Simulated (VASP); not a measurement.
# Yb (Fm-3m) in VASP: single point with LDA

Aim: the single point of Yb with LDA.

Everything below comes from runs of VASP 6.6.1. Logs are shortened: lines on timing, memory, paths and dates and some standing lists are left out, and cuts for length are marked.

## 1. The cell of the first run

Symmetry: Fm-3m, No. 225, cubic system. The conventional cell has a = 4.939 Å, b = 4.939 Å, c = 4.939 Å, α = 90.00°, β = 90.00°, γ = 90.00°. Yb (site symmetry m-3m) has 12 Yb at 3.49 Å within 4.6 Å.

## 2. Single point, LDA

Input file INCAR:

```
SYSTEM = Yb
  PREC = Accurate
  ENCUT = 600
  EDIFF = 1E-6
  ISMEAR = 1
  SIGMA = 0.1
  LREAL = .False.
  LASPH = .True.
  NELM = 200
  ALGO = Normal
  ISIF = 2
  LWAVE = .False.
  LCHARG = .False.
  GGA = CA
  NBANDS = 18
  GGA_COMPAT = .False.
  LMAXMIX = 6
```

Input file KPOINTS:

```
Automatic mesh
0
Gamma
  6 6 6
  0 0 0
```

Input file POSCAR:

```
Yb
1.0
    0.0000000000      2.4695281022      2.4695281022
    2.4695281022      0.0000000000      2.4695281022
    2.4695281022      2.4695281022      0.0000000000
Yb
1
Direct
    0.0000000000      0.0000000000      0.0000000000
```

Potentials or basis: VASP PAW PBE potentials, release 64 (Yb).

Launch:

```bash
$ cat potpaw_PBE.64/Yb/POTCAR > POTCAR
$ mpirun -np 1 vasp_std > vasp.out
```

OUTCAR:

```text
SYSTEM = Yb
   PREC = Accurate
   ENCUT = 600
   EDIFF = 1E-6
   ISMEAR = 1
   LREAL = .False.
   LASPH = .True.
   NELM = 200
   ISIF = 2
   GGA = CA

 ion  position               nearest neighbor table
   1  0.000  0.000  0.000-

  LATTYP: Found a face centered cubic cell.
 ALAT       =     4.9390562044

  Lattice vectors:

 A1 = (   0.0000000000,   2.4695281022,   2.4695281022)
 A2 = (   2.4695281022,   0.0000000000,   2.4695281022)
 A3 = (   2.4695281022,   2.4695281022,   0.0000000000)

Analysis of symmetry for initial positions (statically):
=====================================================================
 Subroutine PRICEL returns:
 Original cell was already a primitive cell.

 Routine SETGRP: Setting up the symmetry group for a
 face centered cubic supercell.

 Subroutine GETGRP returns: Found 48 space group operations
 (whereof 48 operations were pure point group operations)
 out of a pool of 48 trial point group operations.

The static configuration has the point symmetry O_h .

Analysis of symmetry for dynamics (positions and initial velocities):
=====================================================================
 Subroutine PRICEL returns:
 Original cell was already a primitive cell.

 Routine SETGRP: Setting up the symmetry group for a
 face centered cubic supercell.

 Subroutine GETGRP returns: Found 48 space group operations
 (whereof 48 operations were pure point group operations)
 out of a pool of 48 trial point group operations.

The dynamic configuration has the point symmetry O_h .

 Subroutine INISYM returns: Found 48 space group operations
 (whereof 48 operations are pure point group operations),
 and found     1 'primitive' translations

----------------------------------------------------------------------------------------

                                     Primitive cell

  volume of cell :      30.1212

  direct lattice vectors                    reciprocal lattice vectors
     0.000000000  2.469528102  2.469528102    -0.202467832  0.202467832  0.202467832
     2.469528102  0.000000000  2.469528102     0.202467832 -0.202467832  0.202467832
     2.469528102  2.469528102  0.000000000     0.202467832  0.202467832 -0.202467832

  length of vectors
     3.492440135  3.492440135  3.492440135     0.350684571  0.350684571  0.350684571

  position of ions in fractional coordinates (direct lattice)
     0.000000000  0.000000000  0.000000000

  ion indices of the primitive-cell ions
   primitive index   ion index
                 1           1

----------------------------------------------------------------------------------------

 KPOINTS: Automatic mesh

Automatic generation of k-mesh.
 Grid dimensions read from file:
 generate k-points for:    6    6    6

 Generating k-lattice:

  Cartesian coordinates                     Fractional coordinates (reciprocal lattice)
    -0.033744639  0.033744639  0.033744639     0.166666667  0.000000000  0.000000000
     0.033744639 -0.033744639  0.033744639     0.000000000  0.166666667  0.000000000
     0.033744639  0.033744639 -0.033744639     0.000000000  0.000000000  0.166666667

  Length of vectors
     0.058447429  0.058447429  0.058447429

  Shift w.r.t. Gamma in fractional coordinates (k-lattice)
     0.000000000  0.000000000  0.000000000

 Subroutine IBZKPT returns following result:
 ===========================================

 Found     16 irreducible k-points:

 Following reciprocal coordinates:
            Coordinates               Weight
  0.000000  0.000000  0.000000      1.000000
  0.166667  0.000000  0.000000      8.000000
  0.333333  0.000000  0.000000      8.000000
  0.500000  0.000000  0.000000      4.000000
  0.166667  0.166667  0.000000      6.000000
  0.333333  0.166667  0.000000     24.000000
[... 8 lines left out ...]
 -0.333333  0.333333  0.166667     24.000000
 -0.333333  0.500000  0.166667     12.000000
   k-points           NKPTS =     16   k-points in BZ     NKDIM =     16   number of bands    NBANDS=     18
   number of dos      NEDOS =    301   number of ions     NIONS =      1
   total plane-waves  NPLWV =  21952
   dimension x,y,z NGX =    28 NGY =   28 NGZ =   28
   dimension x,y,z NGXF=    56 NGYF=   56 NGZF=   56
   ions per type =               1
   NGX,Y,Z   is equivalent  to a cutoff of  13.33, 13.33, 13.33 a.u.
   NGXF,Y,Z  is equivalent  to a cutoff of  26.66, 26.66, 26.66 a.u.
 SYSTEM =  Yb
   PREC   = accura    normal or accurate (medium, high low for compatibility)
   ISTART =      0    job   : 0-new  1-cont  2-samecut
   ICHARG =      2    charge: 1-file 2-atom 10-const
   ISPIN  =      1    spin polarized calculation?
   LNONCOLLINEAR =      F non collinear calculations
   LSORBIT =      F    spin-orbit coupling
   LASPH  =      T    aspherical Exc in radial PAW
   ENCUT  =  600.0 eV  44.10 Ry    6.64 a.u.   6.98  6.98  6.98*2*pi/ulx,y,z
   NELM   =    200;   NELMIN=  2; NELMDL= -5     # of ELM steps
   EDIFF  = 0.1E-05   stopping-criterion for ELM
   LREAL  =      F    real-space projection
   EDIFFG = 0.1E-04   stopping-criterion for IOM
   NSW    =      0    number of steps for IOM
   IBRION =     -1    ionic relax: 0-MD 1-quasi-New 2-CG
   NFREE  =      0    steps in history (QN), initial steepest desc. (CG)
   ISIF   =      2    stress and relaxation
   ISYM   =      2    0-nonsym 1-usesym 2-fastsym
   POTIM  = 0.5000    time-step for ionic-motion
   TEBEG  =    0.0;   TEEND  =   0.0 temperature during run
   PSTRESS=    0.0 pullay stress
   NELECT =      24.0000    total number of electrons
   NUPDOWN=      -1.0000    fix difference up-down
   EMIN   =  10.00;   EMAX   =-10.00  energy-range for DOS
   EFERMI =   0.00;   METHOD = LEGACY
   ISMEAR =     1;   SIGMA  =   0.10  broadening in eV -4-tet -1-fermi 0-gaus
   EFERMI_NEDOS =   21; number of points for ismear=-14 and -15
   IALGO  =     38    algorithm
   IMIX   =      4    mixing-type and parameters
     AMIX     =   0.40;   BMIX     =  1.00
     AMIX_MAG =   1.60;   BMIX_MAG =  1.00
  volume/ion in A,a.u.               =      30.12       203.27
  Fermi-wavevector in a.u.,A,eV,Ry     =   1.517707  2.868050 31.340130  2.303435
  Thomas-Fermi vector in A             =   2.626926
   LORBIT       =      0    0 simple, 1 ext, 2 COOP (PROOUT), +10 PAW based schemes
   GGA     = CA    functional components
   LHFCALC =     F    Hartree Fock is set to
   AEXX    =    0.0000 exact exchange contribution
   IVDW    =     0    specifies the selected vdW correction
   LEPSILON=     F    determine dielectric tensor
   LRPA    =     F    only Hartree local field effects (RPA)
 non-spin polarized calculation
 Methfessel and Paxton  Order N= 1 SIGMA  =   0.10
  energy-cutoff  :      600.00
  volume of cell :       30.12
 maximum number of plane-waves:      1018
   NGX = 13   NGY = 13   NGZ = 13

 number of electron      24.0000003 magnetization

 Free energy of the ion-electron system (eV)
  ---------------------------------------------------
  ext. energy  EPLUGINS =         0.00000000
  ---------------------------------------------------
  free energy    TOTEN  =        -4.14677731 eV

  energy without entropy =       -4.14332308  energy(sigma->0) =       -4.14562590

 E-fermi :   1.9138     XC(G=0): -10.5917

 val. band max:        1.8912710504   @ k =  -0.3333   0.3333   0.1667
 cond. band min:       1.9543442275   @ k =  -0.3333   0.3333   0.1667
 fundamental gap:      0.0630731771
 Fermi energy:         1.9137808480

 k-point     1 :       0.0000    0.0000    0.0000
  band No.  band energies     occupation
      1     -49.4748      2.00000
      2     -21.6971      2.00000
      3     -21.6971      2.00000
      4     -21.6971      2.00000
      5      -3.6433      2.00000
      6       1.2155      2.00000
[... 10 lines left out ...]
     17       7.2948      0.00000
     18      12.3074      0.00000

 k-point     2 :       0.1667    0.0000    0.0000
  band No.  band energies     occupation
      1     -49.4650      2.00000
      2     -21.8599      2.00000
      3     -21.7178      2.00000
      4     -21.7178      2.00000
      5      -2.8896      2.00000
      6       1.2224      2.00000
[... 10 lines left out ...]
     17       7.0135      0.00000
     18      13.0428      0.00000

 k-point     3 :       0.3333    0.0000    0.0000
  band No.  band energies     occupation
      1     -49.4455      2.00000
      2     -22.1694      2.00000
      3     -21.7586      2.00000
      4     -21.7586      2.00000
      5      -1.1652      2.00000
      6       1.2601      2.00000
[... 10 lines left out ...]
     17       7.9664      0.00000
     18      11.3151      0.00000

 k-point     4 :       0.5000    0.0000    0.0000
  band No.  band energies     occupation
      1     -49.4357      2.00000
      2     -22.3169      2.00000
      3     -21.7789      2.00000
      4     -21.7789      2.00000
      5      -0.1950      2.00000
      6       1.2510      2.00000
[... 10 lines left out ...]
     17       9.1952      0.00000
     18      10.7807      0.00000

 k-point     5 :       0.1667    0.1667    0.0000
  band No.  band energies     occupation
      1     -49.4618      2.00000
      2     -21.8553      2.00000
      3     -21.7533      2.00000
      4     -21.7533      2.00000
      5      -2.6395      2.00000
      6       1.2232      2.00000
[... 10 lines left out ...]
     17       7.7070      0.00000
     18      14.4957      0.00000

 k-point     6 :       0.3333    0.1667    0.0000
  band No.  band energies     occupation
      1     -49.4455      2.00000
      2     -22.0818      2.00000
      3     -21.8041      2.00000
      4     -21.8015      2.00000
      5      -1.1888      2.00000
      6       1.2527      2.00000
[... 10 lines left out ...]
     17       8.4579      0.00000
     18      12.8772      0.00000

 k-point     7 :       0.5000    0.1667    0.0000
  band No.  band energies     occupation
      1     -49.4325      2.00000
      2     -22.2541      2.00000
      3     -21.8723      2.00000
      4     -21.8143      2.00000
      5       0.3182      2.00000
      6       1.2568      2.00000
[... 10 lines left out ...]
     17       9.2791      0.00000
     18      10.3959      0.00000

 k-point     8 :      -0.3333    0.1667    0.0000
  band No.  band energies     occupation
      1     -49.4357      2.00000
      2     -22.2072      2.00000
      3     -21.8929      2.00000
      4     -21.7793      2.00000
      5      -0.0195      2.00000
      6       1.2627      2.00000
[... 10 lines left out ...]
     17       9.6583      0.00000
     18      11.1410      0.00000

 k-point     9 :      -0.1667    0.1667    0.0000
  band No.  band energies     occupation
      1     -49.4520      2.00000
      2     -22.0101      2.00000
      3     -21.8187      2.00000
      4     -21.7309      2.00000
      5      -1.7627      2.00000
      6       1.2406      2.00000
[... 10 lines left out ...]
     17       8.2309      0.00000
     18      13.1776      0.00000

 k-point    10 :       0.3333    0.3333    0.0000
  band No.  band energies     occupation
      1     -49.4358      2.00000
      2     -22.1444      2.00000
      3     -21.8641      2.00000
      4     -21.8641      2.00000
      5      -0.4553      2.00000
      6       1.2714      2.00000
[... 10 lines left out ...]
     17       8.6536      0.00000
     18      14.1551      0.00000

 k-point    11 :       0.5000    0.3333    0.0000
  band No.  band energies     occupation
      1     -49.4260      2.00000
      2     -22.2169      2.00000
      3     -21.9595      2.00000
      4     -21.8842      2.00000
      5       0.5557      2.00000
      6       1.3215      2.00000
[... 10 lines left out ...]
     17       9.4769      0.00000
     18      10.3308      0.00000

 k-point    12 :      -0.3333    0.3333    0.0000
  band No.  band energies     occupation
      1     -49.4260      2.00000
      2     -22.1153      2.00000
      3     -22.1102      2.00000
      4     -21.8422      2.00000
      5       1.1461      2.00000
      6       1.2924      2.00000
[... 10 lines left out ...]
     17       8.2662      0.00000
     18      12.6396      0.00000

 k-point    13 :       0.5000    0.5000    0.0000
  band No.  band energies     occupation
      1     -49.4228      2.00000
      2     -22.2769      2.00000
      3     -21.9188      2.00000
      4     -21.9188      2.00000
      5       0.2982      2.00000
      6       1.3630      2.00000
[... 10 lines left out ...]
     17       9.9116      0.00000
     18      10.6052      0.00000

 k-point    14 :       0.5000    0.3333    0.1667
  band No.  band energies     occupation
      1     -49.4325      2.00000
      2     -22.1608      2.00000
      3     -21.9474      2.00000
      4     -21.8332      2.00000
      5       0.2754      2.00000
      6       1.2841      2.00000
[... 10 lines left out ...]
     17       9.7525      0.00000
     18      11.3977      0.00000

 k-point    15 :      -0.3333    0.3333    0.1667
  band No.  band energies     occupation
      1     -49.4260      2.00000
      2     -22.1773      2.00000
      3     -22.0225      2.00000
      4     -21.8680      2.00000
      5       1.2107      2.00000
      6       1.2364      2.00000
[... 10 lines left out ...]
     17      10.0527      0.00000
     18      10.3117      0.00000

 k-point    16 :      -0.3333    0.5000    0.1667
  band No.  band energies     occupation
      1     -49.4228      2.00000
      2     -22.1897      2.00000
      3     -22.0107      2.00000
      4     -21.9253      2.00000
      5       0.9806      2.00000
      6       1.3378      2.00000
[... 10 lines left out ...]
     17      10.3832      0.00000
     18      10.6768      0.00000

------------------------ aborting loop because EDIFF is reached ----------------------------------------

  FORCE on cell =-STRESS in cart. coord.  units (eV):
  Direction    XX          YY          ZZ          XY          YZ          ZX
  --------------------------------------------------------------------------------------
  -------------------------------------------------------------------------------------
  Total       -0.0690615     -0.0690615     -0.0690615     -0.0000000      0.0000000      0.0000000
  in kB       -3.6734569     -3.6734569     -3.6734569     -0.0000000      0.0000000      0.0000000
  external PRESSURE =      -3.6734569 kB  Pullay stress =       0.0000000 kB

 VOLUME and BASIS-vectors are now :
 -----------------------------------------------------------------------------
  energy-cutoff  :      600.00
  volume of cell :       30.12
      direct lattice vectors                 reciprocal lattice vectors
     0.000000000  2.469528102  2.469528102    -0.202467832  0.202467832  0.202467832
     2.469528102  0.000000000  2.469528102     0.202467832 -0.202467832  0.202467832
     2.469528102  2.469528102  0.000000000     0.202467832  0.202467832 -0.202467832

 POSITION                                       TOTAL-FORCE (eV/Angst)
 -----------------------------------------------------------------------------------
      0.00000      0.00000      0.00000         0.000000      0.000000      0.000000
 -----------------------------------------------------------------------------------
    total drift:                               -0.000000     -0.000000     -0.000000

  FREE ENERGIE OF THE ION-ELECTRON SYSTEM (eV)
  ---------------------------------------------------
  free  energy   TOTEN  =        -4.1467773059 eV

  energy  without entropy=       -4.1433230779  energy(sigma->0) =       -4.14562590
```

It took 16 s on 1 thread of Intel Xeon (Emerald Rapids), shared host; peak memory 0.15 GiB.

What came out:

* Free energy: -4.1468 eV
* Pressure: -0.4 GPa
* Band gap on the k mesh: zero (bands 12 and 13 overlap by 0.30 eV)

Caveat: the k points lie up to 0.37 Å⁻¹ apart; the PAW data sets were made with another functional, which shifts forces and pressure a little; spin-orbit coupling is left out, which moves the levels of the heavy elements. Spin polarisation is off, so any magnetic state and its effect on volume and gap are missing.

The gap in the log of VASP goes by the Fermi energy; the results here count the filled bands.